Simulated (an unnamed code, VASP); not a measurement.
## ScPdC4N4: VASP beside the unnamed code

```
CELL_PARAMETERS angstrom
6.03677 0.00000 0.00000
0.00000 6.03677 0.00000
0.00000 0.00000 6.03677
ATOMIC_POSITIONS crystal
Sc 0.50000 0.50000 0.50000
Pd 0.00000 0.00000 0.00000
C 0.18535 0.18535 0.18535
C 0.18535 0.81465 0.81465
C 0.81465 0.18535 0.81465
C 0.81465 0.81465 0.18535
N 0.29725 0.29725 0.29725
N 0.29725 0.70275 0.70275
N 0.70275 0.29725 0.70275
N 0.70275 0.70275 0.29725
```

Alike in both runs: task single point; functional PBE; k mesh 4 × 4 × 4; occupations gaussian, width 0.1 eV; collinear spin.

|  | VASP | unnamed code |
| --- | --- | --- |
| version | VASP 6.6.1 | unnamed code |
| potentials or method | VASP PAW PBE potentials, release 64 (Sc_sv, Pd, C, N) | scalar-relativistic, plane waves, PAW |
| plane-wave cutoff (eV) | 520 | 420 |
| valence electrons in the cell | 57 | 65 |

```csv
,VASP,unnamed code,unnamed code less VASP
gap on the k mesh at the Fermi level (eV),none,none,-
pressure (GPa),3.4,3.0,-0.36
rms of the force components (eV/Å),0.855,0.717,-0.1378
net moment per atom (μB),0.10,0.10,0.000
size of the moment on the site where the two differ most (μB),0.51,0.35,-0.168
```

Site moments also hang on the region over which each program counts them. Atom by atom the forces differ by 0.192 eV/Å (rms over components). A gap of «none» marks a metal or a gap that the smearing closes. With one functional, cell and mesh, what is left measures potentials, basis and numerics. VASP's potentials hold 57 valence electrons a cell and the unnamed code's 65, so a difference there can come from the potentials and not from the codes.

Noted on VASP's run: the standard files for N, O and F lose accuracy on very short bonds.

Cost of the runs:

- unnamed code: 15 s of wall time on 1 thread of an AMD EPYC 9R14 (Zen 4), started by `dft run input.yaml --threads 1 --pin off --max-ram 2560MiB --backend cpu --events-out ev --progress --plain --runs-dir out`.

Each run was timed once on a shared host, so it is rough. A time includes anything else that the run computed. The unnamed code was a development build. These times show the scale of the cost.
